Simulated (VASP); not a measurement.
# Fe: single point with PBE

Fe:

```xyz
2
Lattice="2.3941 0.0000 0.0000 -1.1970 2.0733 0.0000 0.0000 0.0000 3.7859" Properties=species:S:1:pos:R:3 pbc="T T T"
Fe    0.0000    1.3822    0.9465
Fe    1.1970    0.6911    2.8394
```

This isn't the form of Fe at room conditions, which is bcc.

| Item | Value |
| --- | --- |
| Program | VASP 6.6.1 |
| Task | single point |
| Functional | PBE |
| Potentials or basis | VASP PAW PBE potentials, release 64 (Fe_sv) |
| Cutoff | 690 eV |
| k mesh | 24 × 24 × 13 |
| Occupations | fermi-dirac, width 0.1 eV |
| Spin | no spin polarisation |

```json
{
 "Pressure": "27.1 GPa",
 "Band gap on the k mesh": "zero (bands 16 and 17 overlap by 2.14 eV)"
}
```

Stress tensor (GPa, compression positive):
```
26.67  0.00  0.00
 0.00 26.67  0.00
 0.00  0.00 27.90
```

Levels at points of the mesh, in eV from the Fermi level:
| k point | band 14 | band 15 | band 16 | band 17 | band 18 | band 19 |
| --- | --- | --- | --- | --- | --- | --- |
| (0.00, 0.00, 0.00) | -1.34 | -1.34 | -0.95 | -0.95 | 0.47 | 0.81 |
| (0.50, 0.00, 0.00) | -1.72 | -1.19 | 0.94 | 1.20 | 1.24 | 2.96 |

Run time: 2.6 min on 1 thread of Intel(R) Xeon(R) Platinum 8259CL CPU @ 2.50GHz (Skylake/Cascade Lake), on a shared host, peak memory 0.32 GiB.

Caveat: the cell stands under pressure; the run has no spin polarisation. Spin polarisation is off, so any magnetic state and its effect on volume and gap are missing.
